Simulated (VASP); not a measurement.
La2ZrO4: relaxation of cell and atoms with PBE

Crystal: La2ZrO4.

```xyz
7
Lattice="3.1541 0.0000 0.0000 -1.5771 2.7315 0.0000 0.0000 0.0000 11.6165" Properties=species:S:1:pos:R:3 pbc="T T T"
La    0.0000    0.0000    3.0281
La    0.0000    0.0000    8.5883
Zr    0.0000    0.0000    5.8082
O     0.0000    1.8210   10.0468
O     1.5771    0.9105    1.5696
O     1.5771    0.9105    4.4959
O     0.0000    1.8210    7.1205
```

The cell was generated, and may not be a known phase.

```
Program                : VASP 6.6.1
Task                   : relaxation of cell and atoms
Functional             : PBE
Potentials or basis    : VASP PAW PBE potentials, release 64 (La, Zr_sv, O)
Cutoff                 : 600 eV
k mesh                 : 4 × 4 × 1
Occupations            : gaussian, width 0.15 eV
Spin                   : no spin polarisation
Dipole correction      : no
Further INCAR settings : ALGO = Normal; EDIFF = 1e-07; IBRION = 2; EDIFFG = -0.08; NSW = 36; ISIF = 3
```

```json
{
 "Relaxed volume": "18.21 Å³/atom",
 "Relaxed cell": "a = 3.564 Å, b = 3.564 Å, c = 11.585 Å, α = 90.00°, β = 90.00°, γ = 120.00°",
 "Space group after relaxing (to 0.1 Å)": "P-3m1 (No. 164)",
 "Energy gained by relaxing": "825.1 meV/atom",
 "Ionic steps": "13",
 "Pressure after relaxing": "0.1 GPa",
 "Largest force after relaxing": "0.029 eV/Å",
 "Band gap on the k mesh": "0.21 eV"
}
```

Forces in eV/Å, atoms in the order of the input:
```
La   0.000  0.000 -0.029
La   0.000  0.000  0.029
Zr   0.000  0.000  0.000
O    0.000  0.000 -0.001
O    0.000  0.000  0.001
O    0.000  0.000 -0.010
O    0.000  0.000  0.010
```

Stress tensor (GPa, compression positive):
```
 0.24  0.00  0.00
 0.00  0.24  0.00
 0.00  0.00 -0.11
```

Step by step:
```tsv
step	energy change (eV)	largest force (eV/Å)	pressure (GPa)	volume (Å³)
1	0.0000	9.0489	31.46	100.08
2	-4.7693	0.7873	-9.26	146.46
3	-5.2581	1.3240	-4.49	131.18
4	-5.2588	1.3536	-4.21	130.50
5	-5.6136	0.7619	3.26	124.29
6	-5.6152	0.6738	2.71	124.70
7	-5.7346	0.4961	-0.38	127.26
8	-5.7390	0.4770	0.04	126.88
9	-5.7588	0.3165	-0.10	127.18
10	-5.7745	0.1023	-0.28	127.75
11	-5.7746	0.1039	-0.29	127.80
12	-5.7744	0.0866	0.59	127.07
13	-5.7755	0.0295	0.12	127.45
```

Final structure:
```yaml
crystal:
  lattice:
    - [3.56421, 0.00000, 0.00000]
    - [-1.78210, 3.08669, 0.00000]
    - [0.00000, 0.00000, 11.58471]
  atoms:
    - { symbol: La, position: [0.00000, 0.00000, 0.22926] }
    - { symbol: La, position: [0.00000, 0.00000, 0.77074] }
    - { symbol: Zr, position: [0.00000, 0.00000, 0.50000] }
    - { symbol: O, position: [0.33333, 0.66667, 0.85123] }
    - { symbol: O, position: [0.66667, 0.33333, 0.14877] }
    - { symbol: O, position: [0.66667, 0.33333, 0.40561] }
    - { symbol: O, position: [0.33333, 0.66667, 0.59439] }
```

Levels at points of the mesh, in eV from the valence-band top:
```tsv
k point	band 26	band 27	band 28	band 29	band 30	band 31	band 32	band 33
(0.00, 0.00, 0.00)	-4.28	-4.28	-4.05	0.00	0.21	0.44	0.64	0.64
(0.50, 0.00, 0.00)	-3.91	-3.49	-3.32	-0.29	0.93	0.97	1.31	2.00
```

Run time: 11 min on 1 thread of Intel Xeon 8481C, with other jobs on the host, peak memory 0.29 GiB.

Caveat: the k points lie up to 0.54 Å⁻¹ apart in the final cell; the volume moved by over 15 % at a fixed basis, so the end points are rough; spin-orbit coupling is left out, which moves the levels of the heavy elements. A k mesh can miss the band edges.
